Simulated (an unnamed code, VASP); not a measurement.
MgSe: VASP beside the unnamed code

INCAR

```
SYSTEM = MgSe
PREC = Accurate
ENCUT = 600
EDIFF = 1E-6
ISMEAR = -1
SIGMA = 0.05
LREAL = .False.
LASPH = .True.
NELM = 120
ALGO = Normal
ISIF = 2
LWAVE = .False.
LCHARG = .False.
GGA = PE
NBANDS = 11
GGA_COMPAT = .False.
```

File KPOINTS:

```
regular mesh
0
Gamma
  8 8 8
  0 0 0
```

Contents of POSCAR:

```
MgSe
1.0
    3.3775933111      0.0000000000      0.0000000000
    0.0000000000      3.3775933111      0.0000000000
    0.0000000000      0.0000000000      3.3775933111
Mg Se
1 1
Direct
    0.0000000000      0.0000000000      0.0000000000
    0.5000000000      0.5000000000      0.5000000000
```

The input input.yaml:

```yaml
crystal:
  lattice:
    - [3.3775933111, 0.0, 0.0]
    - [0.0, 3.3775933111, 0.0]
    - [0.0, 0.0, 3.3775933111]
  atoms:
    - { symbol: Mg, position: [0.0, 0.0, 0.0] }
    - { symbol: Se, position: [0.5, 0.5, 0.5] }
hamiltonian:
  xc: pbe
  pseudopotentials: { kind: paw, paw: { folder: soft_1 } }
kpoints:
  mp_grid: { grid: [8, 8, 8] }
scf:
  occupations: { method: fermi_dirac, width: 0.05 }
output:
  forces: true
  stress: true
  eigenvalues: true
```

Alike in both runs: task single point; functional PBE; k mesh 8 × 8 × 8; occupations fermi-dirac, width 0.05 eV; no spin polarisation.

|  | VASP | unnamed code |
| --- | --- | --- |
| version | VASP 6.6.1 | unnamed code |
| potentials or method | VASP PAW PBE potentials, release 64 (Mg, Se) | unnamed-code PAW soft_1 |
| plane-wave cutoff (eV) | 600 | 420 |
| valence electrons in the cell | 8 | 26 |

|  | VASP | unnamed code | unnamed code less VASP |
| --- | --- | --- | --- |
| gap on the k mesh at the Fermi level (eV) | none | none | - |
| pressure (GPa) | 3.8 | 3.9 | +0.15 |

A gap of «none» marks a metal or a gap that the smearing closes. VASP's potentials hold 8 valence electrons a cell and the unnamed code's 26, so a difference there can come from the potentials and not from the codes.

Time and hardware:

|  | VASP | unnamed code |
| --- | --- | --- |
| wall time | not given | 1 s |
| run on | 1 core | 1 thread |
| processor | Intel Xeon 8259CL | Intel Xeon at 2.3 GHz |
| launch command | `mpirun -np 1 vasp_std > vasp.out` | `dft run input.yaml --threads 1 --pin off --max-ram 3584MiB --backend cpu --events-out ev --progress --plain --runs-dir out` |

Each time is that of a single run on a host shared with other jobs, which can slow it. A run may also have computed things that aren't shown. The unnamed code was a development build.
